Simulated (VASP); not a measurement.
Set up this calculation in VASP 6.6.1, as the native input.

| Item | Value |
| --- | --- |
| Task | single point |
| Functional | PBE |
| Potentials or basis | VASP PAW PBE potentials, release 64 (Al, Ga_d, P) |
| Cutoff | 500 eV |
| k mesh | 5 × 5 × 2 |
| Occupations | gaussian, width 0.2 eV |
| Spin | no spin polarisation |
| Dipole correction | no |
| Further INCAR settings | ALGO = Normal; EDIFF = 1e-06; NBANDS = 26 |

The structure of Al2GaP3 lies in POSCAR:

```
Al2GaP3
1.0
    4.3745075380      0.0000000000      0.0000000000
   -2.1872537690      3.7884346570      0.0000000000
    0.0000000000      0.0000000000      9.6692537673
Al Ga P
2 1 3
Direct
    0.0000000000      0.0000000000      0.7595567535
    0.0000000000      0.0000000000      0.2404432465
    0.0000000000      0.0000000000      0.5000000000
    0.3333333333      0.6666666667      0.0000000000
    0.6666666667      0.3333333333      0.0000000000
    0.0000000000      0.0000000000      0.0000000000
```

The cell was generated, and may not be a known phase.

One way to write it, as run:

INCAR

```
PREC = Accurate ; ENCUT = 500
EDIFF = 1E-6 ; ISMEAR = 0
SIGMA = 0.2 ; LREAL = F
LASPH = T ; NELM = 120
ALGO = Normal ; ISIF = 2
LWAVE = F ; LCHARG = F
GGA = PE ; NBANDS = 26
GGA_COMPAT = F
```

KPOINTS

```
Automatic mesh
0
Gamma
  5 5 2
```

Potentials or basis: VASP PAW PBE potentials, release 64 (Al, Ga_d, P).

Run with:

```bash
$ cat potpaw_PBE.64/Al/POTCAR potpaw_PBE.64/Ga_d/POTCAR potpaw_PBE.64/P/POTCAR > POTCAR
$ mpirun -np 1 vasp_std > vasp.out
```

It gave:

```
Pressure               : 0.1 GPa
Largest force          : 0.018 eV/Å
Band gap on the k mesh : zero (bands 17 and 18 overlap by 0.95 eV)
```

Wall time 34 s on 1 thread of Intel(R) Xeon(R) Processor (Emerald Rapids) (shared host), peak memory 0.26 GiB.
